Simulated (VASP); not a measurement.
Write the native input for VASP 6.6.1 that does the following.

* Task: single point
* Functional: PBE
* Potentials or basis: VASP PAW PBE potentials, release 64 (Ga_d, P)
* Cutoff: 500 eV
* k mesh: 4 × 4 × 4
* Occupations: gaussian, width 0.01 eV
* Spin: no spin polarisation
* Dipole correction: no
* Further INCAR settings: ALGO = Normal; EDIFF = 1e-06; NBANDS = 16

The structure of GaP lies in POSCAR:

```
GaP
1.0
    0.0908466430      2.8162459316      2.8162459316
    2.8162459316      0.0908466430      2.8162459316
    2.8162459316      2.8162459316      0.0908466430
Ga P
1 1
Direct
    0.0015535349      0.0015535349      0.0015535349
    0.2484464651      0.2484464651      0.2484464651
```

This cell differs from its parent crystal: strain along [111] +5.0%.

The input as run:

INCAR

```
PREC = Accurate
ENCUT = 500
EDIFF = 1E-6
ISMEAR = 0
SIGMA = 0.01
LREAL = False
LASPH = True
NELM = 120
ALGO = Normal
ISIF = 2
LWAVE = False
LCHARG = True
GGA = PE
LELF = True
LVHAR = True
NBANDS = 16
GGA_COMPAT = False
```

KPOINTS

```
Automatic mesh
0
Gamma
  4 4 4
```

Potentials or basis: VASP PAW PBE potentials, release 64 (Ga_d, P).

Run with:

```sh
$ cat potpaw_PBE.64/Ga_d/POTCAR potpaw_PBE.64/P/POTCAR > POTCAR
$ mpirun -np 1 vasp_std > vasp.out
```

Results of the run:

```json
{
  "Pressure": "-1.0 GPa",
  "Largest force": "0.005 eV/Å",
  "Band gap on the k mesh": "1.20 eV, direct"
}
```

Caveat: the k points lie up to 0.50 Å⁻¹ apart; the cell differs from its parent crystal (strain along [111] +5.0%).

It took 5.6 s on 1 thread of Intel(R) Xeon(R) 6975P-C (Granite Rapids), with other jobs on the host, peak memory 0.16 GiB.
